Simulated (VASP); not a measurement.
The system is Sc2As3Se3.

```
Sc As Se
1.0
     4.38556    0.00000    0.00000
     0.00000    4.38556    0.00000
     0.00000    0.00000    9.61917
Sc As Se
2 3 3
Direct
  0.00000 0.00000 0.00000
  0.50000 0.50000 0.00000
  0.50000 0.50000 0.22501
  0.50000 0.50000 0.77499
  0.00000 0.00000 0.50000
  0.00000 0.50000 0.00000
  0.50000 0.00000 0.00000
  0.50000 0.50000 0.50000
```

The cell was generated, and may not be a known phase.

* Program: VASP 6.6.1
* Task: relaxation of cell and atoms
* Functional: PBE
* Potentials or basis: VASP PAW PBE potentials, release 64 (Sc_sv, As, Se)
* Cutoff: 600 eV
* k mesh: 4 × 4 × 2
* Occupations: gaussian, width 0.2 eV
* Spin: no spin polarisation

At the start: pressure 35.5 GPa; volume 23.13 Å³/atom.

Problem. Where does the relaxation end?

Solution. Over 9 steps the energy falls by 1152.7 meV/atom and the volume is 33.65 Å³/atom (+45.5 %); space group P4/mmm (No. 123, to 0.1 Å) before and after.

Step by step:
```csv
step,energy change (eV),largest force (eV/Å),pressure (GPa),volume (Å³)
1,0.0000,6.7080,35.51,185.01
2,-7.2457,0.5987,-5.55,356.90
3,-8.8910,1.3324,-0.82,276.81
4,-8.8925,1.2913,-1.08,278.89
5,-9.1080,0.9506,-0.47,272.32
6,-9.2004,0.1980,0.73,264.27
7,-9.2028,0.3474,0.51,265.49
8,-9.2029,0.3158,0.56,265.22
9,-9.2216,0.0317,0.06,269.16
```

Final structure:
```
CELL_PARAMETERS angstrom
5.19204 0.00000 0.00000
0.00000 5.19204 0.00000
0.00000 0.00000 9.98484
ATOMIC_POSITIONS crystal
Sc 0.00000 0.00000 0.00000
Sc 0.50000 0.50000 0.00000
As 0.50000 0.50000 0.26174
As 0.50000 0.50000 0.73826
As 0.00000 0.00000 0.50000
Se 0.00000 0.50000 0.00000
Se 0.50000 0.00000 0.00000
Se 0.50000 0.50000 0.50000
```

Caveat: the volume moved by over 15 % at a fixed basis, so the end points are rough; an odd number of electrons without spin polarisation forces a metal; a magnetic or distorted state may lie lower.

The PBE cell relaxation behind this (8 atoms in its input) needed 8.9 min on one MPI rank of Intel Xeon 6975P-C (Granite Rapids). Command: `mpirun -np 1 vasp_std > vasp.out`. The host was shared with other jobs.
